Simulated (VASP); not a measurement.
Write the native input for VASP 6.6.1 that does the following.

```
Task                   : single point
Functional             : PBE
Potentials or basis    : VASP PAW PBE potentials, release 64 (Fe)
Cutoff                 : 520 eV
k mesh                 : 12 × 12 × 17
Occupations            : fermi-dirac, width 0.1 eV
Spin                   : no spin polarisation
Dipole correction      : no
Further INCAR settings : ALGO = Normal; EDIFF = 1e-06; NBANDS = 19
```

The structure of Fe lies in POSCAR:

```
Fe
1.0
    3.9096777314      0.0000000000      0.0000000000
   -1.9548388657      3.3858802360      0.0000000000
    0.0000000000      0.0000000000      2.4570284543
Fe
3
Direct
    1.0000000000      0.0000000000      0.0000000000
    0.3333333333      0.6666666667      0.5000000000
    0.6666666667      0.3333333333      0.5000000000
```

This isn't the form of Fe at room conditions, which is bcc.

These files were run (other wordings do the same):

INCAR

```
SYSTEM = Fe
PREC = Accurate ; ENCUT = 520
EDIFF = 1E-6 ; ISMEAR = -1
SIGMA = 0.1 ; LREAL = .FALSE.
LASPH = .TRUE. ; NELM = 80
ALGO = Normal ; ISIF = 2
LWAVE = .FALSE. ; LCHARG = .TRUE.
GGA = PE ; LELF = .TRUE.
LVHAR = .TRUE. ; NBANDS = 19
```

KPOINTS

```
Automatic mesh
0
G
  12 12 17
  0 0 0
```

Potentials or basis: VASP PAW PBE potentials, release 64 (Fe).

The run is started by

```console
$ cat potpaw_PBE.64/Fe/POTCAR > POTCAR
$ mpirun -np 1 vasp_std > vasp.out
```

Results of the run:

```json
{
  "Pressure": "-10.2 GPa",
  "Band gap on the k mesh": "zero (bands 12 and 13 overlap by 1.35 eV)"
}
```

Caveat: the cell stands under tension; the run has no spin polarisation.

Run time: 47 s on 1 thread of Intel(R) Xeon(R) 6975P-C (Granite Rapids), on a shared host, peak memory 0.21 GiB.
